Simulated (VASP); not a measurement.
# Al4H in VASP: notebook, part 2 of 2

VASP 6.6.1.

### 3 Single point, PBE

File INCAR:

```
SYSTEM = Al4H
PREC = Accurate
ENCUT = 400
EDIFF = 1E-6
ISMEAR = 0
SIGMA = 0.1
LREAL = .False.
LASPH = .True.
NELM = 120
ALGO = Normal
ISIF = 2
LWAVE = .False.
LCHARG = .False.
LDIPOL = .True.
IDIPOL = 3
DIPOL = 0.5 0.5 0.343
GGA = PE
NBANDS = 14
GGA_COMPAT = .False.
NELMDL = -8
```

File KPOINTS:

```
Automatic mesh
0
Gamma
  9 7 1
  0 0 0
```

File POSCAR:

```
Al4H
1.0
    2.8567582918      0.0000000000      0.0000000000
    0.0000000000      4.0400663207      0.0000000000
    0.0000000000      0.0000000000     19.7432786849
Al H
4 1
Direct
    0.5000000000      0.5000000000      0.2026005946
    0.0000000000      0.0000000000      0.2749482107
    0.5000000000      0.5000000000      0.3495466413
    0.0000000000      0.0000000000      0.4175232907
    0.5000000000      0.1000000000      0.4708028698
```

Potentials or basis: VASP PAW PBE potentials, release 64 (Al, H).

Launch:

```
cat potpaw_PBE.64/Al/POTCAR potpaw_PBE.64/H/POTCAR > POTCAR
mpirun -np 1 vasp_std > vasp.out
```

OUTCAR:

```text
SYSTEM = Al4H
   PREC = Accurate
   ENCUT = 400
   EDIFF = 1E-6
   ISMEAR = 0
   LREAL = .False.
   LASPH = .True.
   NELM = 120
   ISIF = 2
   GGA = PE
   NELMDL = -8

 ion  position               nearest neighbor table
   1  0.500  0.500  0.203-   2 2.86   2 2.86   2 2.86   2 2.86   3 2.90
   2  0.000  0.000  0.275-   4 2.81   1 2.86   1 2.86   1 2.86   1 2.86   3 2.88   3 2.88   3 2.88
                             3 2.88
   3  0.500  0.500  0.350-   4 2.81   4 2.81   4 2.81   4 2.81   2 2.88   2 2.88   2 2.88   2 2.88
                             1 2.90
   4  0.000  0.000  0.418-   5 1.82   5 1.82   3 2.81   3 2.81   3 2.81   3 2.81   2 2.81
   5  0.500  0.100  0.471-   4 1.82   4 1.82

  LATTYP: Found a simple orthorhombic cell.
 ALAT       =     2.8567582918
 B/A-ratio  =     1.4142135624
 C/A-ratio  =     6.9110777561

  Lattice vectors:

 A1 = (   2.8567582918,   0.0000000000,   0.0000000000)
 A2 = (   0.0000000000,   4.0400663207,   0.0000000000)
 A3 = (   0.0000000000,   0.0000000000,  19.7432786849)

Analysis of symmetry for initial positions (statically):
=====================================================================
 Subroutine PRICEL returns:
 Original cell was already a primitive cell.

 Routine SETGRP: Setting up the symmetry group for a
 simple orthorhombic supercell.

 Subroutine GETGRP returns: Found  2 space group operations
 (whereof  2 operations were pure point group operations)
 out of a pool of  8 trial point group operations.

The static configuration has the point symmetry C_1h.

Analysis of symmetry for dynamics (positions and initial velocities):
=====================================================================
 Subroutine PRICEL returns:
 Original cell was already a primitive cell.

 Routine SETGRP: Setting up the symmetry group for a
 simple orthorhombic supercell.

 Subroutine GETGRP returns: Found  2 space group operations
 (whereof  2 operations were pure point group operations)
 out of a pool of  8 trial point group operations.

[... 145 lines left out ...]

 Free energy of the ion-electron system (eV)
  ---------------------------------------------------
  ext. energy  EPLUGINS =         0.00000000
  ---------------------------------------------------
  free energy    TOTEN  =       -16.75566631 eV

  energy without entropy =      -16.74658410  energy(sigma->0) =      -16.75112520

 E-fermi :  -0.2566     XC(G=0):  -4.0657

 val. band max:       -0.2579472344   @ k =   0.2222   0.0000   0.0000
 cond. band min:      -0.2324477540   @ k =   0.4444   0.2857   0.0000
 fundamental gap:      0.0254994805
 Fermi energy:        -0.2566031128

 k-point     1 :       0.0000    0.0000    0.0000
  band No.  band energies     occupation
      1     -10.7090      2.00000
      2      -8.7907      2.00000
      3      -6.2713      2.00000
      4      -3.1141      2.00000
      5      -2.4184      2.00000
      6      -0.8978      2.00000
      7      -0.2896      1.35947
      8       0.3330      0.00000
      9       1.7810      0.00000
     10       2.8718      0.00000
     11       3.1404      0.00000
     12       3.5248      0.00000
     13       4.6117      0.00000
     14       5.0666      0.00000
[... 309 lines left out ...]
      1      -6.0619      2.00000
      2      -5.0108      2.00000
      3      -3.9768      2.00000
      4      -3.5946      2.00000
      5      -2.6148      2.00000
      6      -2.3832      2.00000
      7      -1.1455      2.00000
      8      -0.7579      2.00000
      9      -0.0585      0.00508
     10       0.7125      0.00000
     11       1.4149      0.00000
     12       2.4840      0.00000
     13       3.2046      0.00000
     14       4.3934      0.00000

------------------------ aborting loop because EDIFF is reached ----------------------------------------

 vacuum level on the upper side and lower side of the slab       (xc-potential included)         0.031        -0.162

  FORCE on cell =-STRESS in cart. coord.  units (eV):
  Direction    XX          YY          ZZ          XY          YZ          ZX
  --------------------------------------------------------------------------------------
  -------------------------------------------------------------------------------------
  Total       -1.8256407     -0.4052833     -1.0975124      0.0000000     -0.8325063      0.0000000
  in kB      -12.8364409     -2.8496269     -7.7168270      0.0000000     -5.8535163      0.0000000
  external PRESSURE =      -7.8009649 kB  Pullay stress =       0.0000000 kB

 VOLUME and BASIS-vectors are now :
 -----------------------------------------------------------------------------
  energy-cutoff  :      400.00
  volume of cell :      227.87
      direct lattice vectors                 reciprocal lattice vectors
     2.856758292  0.000000000  0.000000000     0.350047116  0.000000000  0.000000000
     0.000000000  4.040066321  0.000000000     0.000000000  0.247520689  0.000000000
     0.000000000  0.000000000 19.743278685     0.000000000  0.000000000  0.050650149

 POSITION                                       TOTAL-FORCE (eV/Angst)
 -----------------------------------------------------------------------------------
      1.42838      2.02003      4.00000         0.000000      0.030358      0.409910
      0.00000      0.00000      5.42838         0.000000      0.037170     -0.150915
      1.42838      2.02003      6.90120         0.000000      0.215562     -0.214185
      0.00000      0.00000      8.24328         0.000000      0.011623     -0.036779
      1.42838      0.40401      9.29519         0.000000     -0.294713     -0.008030
 -----------------------------------------------------------------------------------
    total drift:                               -0.000000      0.000114      0.000055

  FREE ENERGIE OF THE ION-ELECTRON SYSTEM (eV)
  ---------------------------------------------------
  free  energy   TOTEN  =       -16.7556663053 eV

  energy  without entropy=      -16.7465841009  energy(sigma->0) =      -16.75112520

 vacuum level on the upper side and lower side of the slab         3.558         3.403
```

OSZICAR:

```text
N       E                     dE             d eps       ncg     rms          rms(c)
DAV:   1     0.262607714183E+02    0.26261E+02   -0.33057E+03   560   0.497E+02
DAV:   2    -0.157032979801E+02   -0.41964E+02   -0.39091E+02   834   0.968E+01
DAV:   3    -0.176270830190E+02   -0.19238E+01   -0.18868E+01   722   0.214E+01
[... 18 lines left out ...]
DAV:  22    -0.167556201983E+02   -0.65300E-04   -0.52895E-06   680   0.862E-03    0.179E-03
DAV:  23    -0.167556528306E+02   -0.32632E-04   -0.23797E-06   628   0.537E-03    0.897E-04
DAV:  24    -0.167556649962E+02   -0.12166E-04   -0.10480E-06   620   0.315E-03    0.409E-04
DAV:  25    -0.167556662605E+02   -0.12643E-05   -0.98173E-08   600   0.131E-03    0.412E-04
DAV:  26    -0.167556663053E+02   -0.44740E-07   -0.36625E-08   522   0.745E-04
   1 F= -.16755666E+02 E0= -.16751125E+02  d E =-.908220E-02
```

Run time: 70 s. Hardware: 1 thread of Intel Xeon 8481C, shared host; peak memory 0.27 GiB.

What came out:

```yaml
Free_energy: -16.7557 eV
Largest_force: 0.411 eV/Å
Band_gap_on_the_k_mesh: zero (an odd number of electrons rules out a gap without spin polarisation)
```

Forces in eV/Å, atoms in the order of the input:
```
Al   0.000  0.030  0.410
Al   0.000  0.037 -0.151
Al   0.000  0.216 -0.214
Al   0.000  0.012 -0.037
H    0.000 -0.295 -0.008
```

Levels at points of the mesh, in eV from the Fermi level:
```
           k point  band 2  band 3  band 4  band 5  band 6  band 7  band 8  band 9  band 10  band 11
(0.00, 0.00, 0.00)   -8.53   -6.01   -2.86   -2.16   -0.64   -0.03    0.59    2.04     3.13     3.40
```

The gap in the log of VASP goes by the Fermi energy; the results here count the filled bands.